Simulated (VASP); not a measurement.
# NaI4 (P4/mmm) in VASP: notebook, part 2 of 3

VASP 6.6.1.

## (3) Single point, PBE+D3(BJ)

This run uses another cell than the first one, of 39.40 Å³/atom.

Input file INCAR:

```
  PREC = Accurate
  ENCUT = 520
  EDIFF = 1E-7
  ISMEAR = 0
  SIGMA = 0.1
  LREAL = F
  LASPH = T
  NELM = 60
  ALGO = Normal
  ISIF = 2
  LWAVE = F
  LCHARG = F
  GGA = PE
  IVDW = 12
  NBANDS = 26
```

Input file KPOINTS:

```
regular mesh
0
Gamma
  4 4 2
```

Input file POSCAR:

```
NaI4
1.0
    4.7807275348      0.0000000000      0.0000000000
    0.0000000000      4.7807275348      0.0000000000
    0.0000000000      0.0000000000      8.6193056039
Na I
1 4
Direct
    0.5000000000      0.5000000000      0.0000000000
    0.0000000000      0.5000000000      0.7408030445
    0.5000000000      0.0000000000      0.7408030445
    0.0000000000      0.5000000000      0.2591969555
    0.5000000000      0.0000000000      0.2591969555
```

Potentials or basis: VASP PAW PBE potentials, release 64 (Na_pv, I).

On the command line:

```sh
> cat potpaw_PBE.64/Na_pv/POTCAR potpaw_PBE.64/I/POTCAR > POTCAR
> mpirun -np 1 vasp_std > vasp.out
```

OUTCAR:

```text
PREC = Accurate
   ENCUT = 520
   EDIFF = 1E-7
   ISMEAR = 0
   LREAL = F
   LASPH = T
   NELM = 60
   ISIF = 2
   GGA = PE
   IVDW = 12
 IVDW          = 12

 ion  position               nearest neighbor table
   1  0.500  0.500  0.000-
   2  0.000  0.500  0.741-   3 3.38   3 3.38   3 3.38   3 3.38
   3  0.500  0.000  0.741-   2 3.38   2 3.38   2 3.38   2 3.38
   4  0.000  0.500  0.259-   5 3.38   5 3.38   5 3.38   5 3.38
   5  0.500  0.000  0.259-   4 3.38   4 3.38   4 3.38   4 3.38

  LATTYP: Found a simple tetragonal cell.
 ALAT       =     4.7807275348
 C/A-ratio  =     1.8029275965

  Lattice vectors:

 A1 = (   4.7807275348,   0.0000000000,   0.0000000000)
 A2 = (   0.0000000000,   4.7807275348,   0.0000000000)
 A3 = (   0.0000000000,   0.0000000000,   8.6193056039)

Analysis of symmetry for initial positions (statically):
=====================================================================
 Subroutine PRICEL returns:
 Original cell was already a primitive cell.

 Routine SETGRP: Setting up the symmetry group for a
 simple tetragonal supercell.

 Subroutine GETGRP returns: Found 16 space group operations
 (whereof 16 operations were pure point group operations)
 out of a pool of 16 trial point group operations.

The static configuration has the point symmetry D_4h.

Analysis of symmetry for dynamics (positions and initial velocities):
=====================================================================
 Subroutine PRICEL returns:
 Original cell was already a primitive cell.

 Routine SETGRP: Setting up the symmetry group for a
 simple tetragonal supercell.

 Subroutine GETGRP returns: Found 16 space group operations
 (whereof 16 operations were pure point group operations)
 out of a pool of 16 trial point group operations.

The dynamic configuration has the point symmetry D_4h.

 Subroutine INISYM returns: Found 16 space group operations
 (whereof 16 operations are pure point group operations),
 and found     1 'primitive' translations

----------------------------------------------------------------------------------------

                                     Primitive cell

  volume of cell :     196.9973

  direct lattice vectors                    reciprocal lattice vectors
     4.780727535  0.000000000  0.000000000     0.209173184  0.000000000  0.000000000
     0.000000000  4.780727535  0.000000000     0.000000000  0.209173184  0.000000000
     0.000000000  0.000000000  8.619305604     0.000000000  0.000000000  0.116018627

  length of vectors
     4.780727535  4.780727535  8.619305604     0.209173184  0.209173184  0.116018627

  position of ions in fractional coordinates (direct lattice)
     0.500000000  0.500000000  0.000000000
     0.000000000  0.500000000  0.740803044
     0.500000000  0.000000000  0.740803044
     0.000000000  0.500000000  0.259196956
     0.500000000  0.000000000  0.259196956

  ion indices of the primitive-cell ions
   primitive index   ion index
[... 28 lines left out ...]
 ===========================================

 Found     12 irreducible k-points:

 Following reciprocal coordinates:
            Coordinates               Weight
  0.000000  0.000000  0.000000      1.000000
  0.250000  0.000000  0.000000      4.000000
  0.500000  0.000000  0.000000      2.000000
  0.250000  0.250000  0.000000      4.000000
  0.500000  0.250000  0.000000      4.000000
  0.500000  0.500000  0.000000      1.000000
  0.000000  0.000000  0.500000      1.000000
  0.250000  0.000000  0.500000      4.000000
  0.500000  0.000000  0.500000      2.000000
  0.250000  0.250000  0.500000      4.000000
  0.500000  0.250000  0.500000      4.000000
  0.500000  0.500000  0.500000      1.000000
   k-points           NKPTS =     12   k-points in BZ     NKDIM =     12   number of bands    NBANDS=     26
   number of dos      NEDOS =    301   number of ions     NIONS =      5
   total plane-waves  NPLWV =  82944
   dimension x,y,z NGX =    36 NGY =   36 NGZ =   64
   dimension x,y,z NGXF=    72 NGYF=   72 NGZF=  128
   ions per type =               1   4
   NGX,Y,Z   is equivalent  to a cutoff of  12.52, 12.52, 12.34 a.u.
   NGXF,Y,Z  is equivalent  to a cutoff of  25.04, 25.04, 24.69 a.u.
 SYSTEM =  unknown system
   PREC   = accura    normal or accurate (medium, high low for compatibility)
   ISTART =      0    job   : 0-new  1-cont  2-samecut
   ICHARG =      2    charge: 1-file 2-atom 10-const
   ISPIN  =      1    spin polarized calculation?
   LNONCOLLINEAR =      F non collinear calculations
   LSORBIT =      F    spin-orbit coupling
   LASPH  =      T    aspherical Exc in radial PAW
   ENCUT  =  520.0 eV  38.22 Ry    6.18 a.u.   8.89  8.89 16.03*2*pi/ulx,y,z
   NELM   =     60;   NELMIN=  2; NELMDL= -5     # of ELM steps
   EDIFF  = 0.1E-06   stopping-criterion for ELM
   LREAL  =      F    real-space projection
   EDIFFG = 0.1E-05   stopping-criterion for IOM
   NSW    =      0    number of steps for IOM
   IBRION =     -1    ionic relax: 0-MD 1-quasi-New 2-CG
   NFREE  =      0    steps in history (QN), initial steepest desc. (CG)
   ISIF   =      2    stress and relaxation
   ISYM   =      2    0-nonsym 1-usesym 2-fastsym
   POTIM  = 0.5000    time-step for ionic-motion
   TEBEG  =    0.0;   TEEND  =   0.0 temperature during run
   PSTRESS=    0.0 pullay stress
   NELECT =      35.0000    total number of electrons
   NUPDOWN=      -1.0000    fix difference up-down
   EMIN   =  10.00;   EMAX   =-10.00  energy-range for DOS
   EFERMI =   0.00;   METHOD = LEGACY
   ISMEAR =     0;   SIGMA  =   0.10  broadening in eV -4-tet -1-fermi 0-gaus
   EFERMI_NEDOS =   21; number of points for ismear=-14 and -15
   IALGO  =     38    algorithm
   IMIX   =      4    mixing-type and parameters
     AMIX     =   0.40;   BMIX     =  1.00
     AMIX_MAG =   1.60;   BMIX_MAG =  1.00
  volume/ion in A,a.u.               =      39.40       265.88
  Fermi-wavevector in a.u.,A,eV,Ry     =   0.920331  1.739174 11.524261  0.847009
  Thomas-Fermi vector in A             =   2.045625
   LORBIT       =      0    0 simple, 1 ext, 2 COOP (PROOUT), +10 PAW based schemes
   GGA     = PE    functional components
   LHFCALC =     F    Hartree Fock is set to
   AEXX    =    0.0000 exact exchange contribution
   IVDW    =    12    specifies the selected vdW correction
   LEPSILON=     F    determine dielectric tensor
   LRPA    =     F    only Hartree local field effects (RPA)
 non-spin polarized calculation
 Gauss-broadening in eV      SIGMA  =   0.10
  energy-cutoff  :      520.00
  volume of cell :      197.00
 maximum number of plane-waves:      5368
 NGX is ok and might be reduce to    36

 number of electron      34.9999987 magnetization

 Free energy of the ion-electron system (eV)
  ---------------------------------------------------
  ext. energy  EPLUGINS =         0.00000000
  ---------------------------------------------------
  free energy    TOTEN  =        -8.83988396 eV

  energy without entropy =       -8.80216494  energy(sigma->0) =       -8.82102445

 E-fermi :   2.6175     XC(G=0):  -7.8052

 val. band max:        2.5954822466   @ k =   0.5000   0.2500   0.0000
 cond. band min:       2.6443110898   @ k =   0.5000   0.2500   0.0000
 fundamental gap:      0.0488288432
 Fermi energy:         2.6175261728

 k-point     1 :       0.0000    0.0000    0.0000
  band No.  band energies     occupation
      1     -21.0702      2.00000
      2     -21.0684      2.00000
      3     -21.0684      2.00000
      4     -10.6732      2.00000
      5     -10.5088      2.00000
      6      -8.6906      2.00000
[... 337 lines left out ...]
     25       9.8768      0.00000
     26      11.1939      0.00000

------------------------ aborting loop because EDIFF is reached ----------------------------------------

 Edisp (eV)   -1.35722

 E8    (eV) :    -0.6051

  FORCE on cell =-STRESS in cart. coord.  units (eV):
  Direction    XX          YY          ZZ          XY          YZ          ZX
  --------------------------------------------------------------------------------------
  -------------------------------------------------------------------------------------
  Total       0.03404     0.03404     0.25457     0.00000     0.00000     0.00000
  in kB       0.27682     0.27682     2.07038     0.00000     0.00000     0.00000
  external pressure =        0.87 kB  Pullay stress =        0.00 kB

 VOLUME and BASIS-vectors are now :
 -----------------------------------------------------------------------------
  energy-cutoff  :      520.00
  volume of cell :      197.00
      direct lattice vectors                 reciprocal lattice vectors
     4.780727535  0.000000000  0.000000000     0.209173184  0.000000000  0.000000000
     0.000000000  4.780727535  0.000000000     0.000000000  0.209173184  0.000000000
     0.000000000  0.000000000  8.619305604     0.000000000  0.000000000  0.116018627

 POSITION                                       TOTAL-FORCE (eV/Angst)
 -----------------------------------------------------------------------------------
      2.39036      2.39036      0.00000         0.000000     -0.000000     -0.000000
      0.00000      2.39036      6.38521         0.000000     -0.000000      0.000420
      2.39036      0.00000      6.38521         0.000000      0.000000      0.000420
      0.00000      2.39036      2.23410        -0.000000     -0.000000     -0.000420
      2.39036      0.00000      2.23410         0.000000      0.000000     -0.000420
 -----------------------------------------------------------------------------------
    total drift:                                0.000000      0.000000      0.000000

  FREE ENERGIE OF THE ION-ELECTRON SYSTEM (eV)
  ---------------------------------------------------
  free  energy   TOTEN  =       -10.1971036595 eV

  energy  without entropy=      -10.1593846385  energy(sigma->0) =      -10.17824415
```

OSZICAR:

```text
N       E                     dE             d eps       ncg     rms          rms(c)
DAV:   1     0.239533848608E+03    0.23953E+03   -0.13750E+04   632   0.111E+03
DAV:   2     0.127685157847E+02   -0.22677E+03   -0.21619E+03   804   0.223E+02
DAV:   3    -0.826764939368E+01   -0.21036E+02   -0.20723E+02   748   0.746E+01
DAV:   4    -0.887933073567E+01   -0.61168E+00   -0.60836E+00   800   0.142E+01
DAV:   5    -0.890172237798E+01   -0.22392E-01   -0.22390E-01   854   0.271E+00    0.780E+00
DAV:   6    -0.884497439451E+01    0.56748E-01   -0.81450E-02   774   0.122E+00    0.481E+00
DAV:   7    -0.883991559521E+01    0.50588E-02   -0.95845E-02   704   0.144E+00    0.330E-01
DAV:   8    -0.883948055725E+01    0.43504E-03   -0.93969E-03   704   0.484E-01    0.159E-01
DAV:   9    -0.883972495108E+01   -0.24439E-03   -0.59450E-04   752   0.127E-01    0.773E-02
DAV:  10    -0.883986584165E+01   -0.14089E-03   -0.39212E-04   668   0.901E-02    0.293E-02
DAV:  11    -0.883987127647E+01   -0.54348E-05   -0.29259E-05   744   0.283E-02    0.909E-03
DAV:  12    -0.883988317228E+01   -0.11896E-04   -0.16839E-05   664   0.180E-02    0.606E-03
DAV:  13    -0.883988361151E+01   -0.43923E-06   -0.18349E-06   736   0.647E-03    0.124E-03
DAV:  14    -0.883988392696E+01   -0.31545E-06   -0.31762E-07   616   0.251E-03    0.726E-04
DAV:  15    -0.883988395792E+01   -0.30965E-07   -0.59018E-08   528   0.120E-03
   1 F= -.10197104E+02 E0= -.10178244E+02  d E =-.377190E-01
```

Wall time 2 min (1 thread of Intel Xeon 8259CL, shared host); peak memory 0.28 GiB.

What came out:

```yaml
Free_energy: -10.1971 eV
Pressure: 0.1 GPa
Band_gap_on_the_k_mesh: zero (an odd number of electrons rules out a gap without spin polarisation)
Dispersion_energy_per_atom: -0.271 eV
```

Levels at points of the mesh, in eV from the Fermi level:
```
           k point  band 15  band 16  band 17  band 18  band 19  band 20
(0.00, 0.00, 0.00)    -0.33     0.29     0.29     0.42     0.42     3.39
(0.50, 0.00, 0.00)    -2.07    -1.97    -1.95    -1.30    -1.29     4.77
(0.50, 0.50, 0.00)    -1.20     1.02     1.10     1.14     1.21     3.36
(0.00, 0.00, 0.50)    -0.93     0.34     0.34     0.37     0.37     3.88
(0.50, 0.00, 0.50)    -2.06    -2.05    -2.03    -2.00    -1.97     5.37
(0.50, 0.50, 0.50)    -1.91     1.08     1.08     1.15     1.17     4.04
```

Caveat: the k points lie up to 0.36 Å⁻¹ apart, too coarse for converged energies and pressures of a metal; spin-orbit coupling is left out, which moves the levels of the heavy elements; an odd number of electrons without spin polarisation forces a metal; a magnetic or distorted state may lie lower.

(Part 2 of 3 ends here.)

The gap in the log of VASP goes by the Fermi energy; the results here count the filled bands.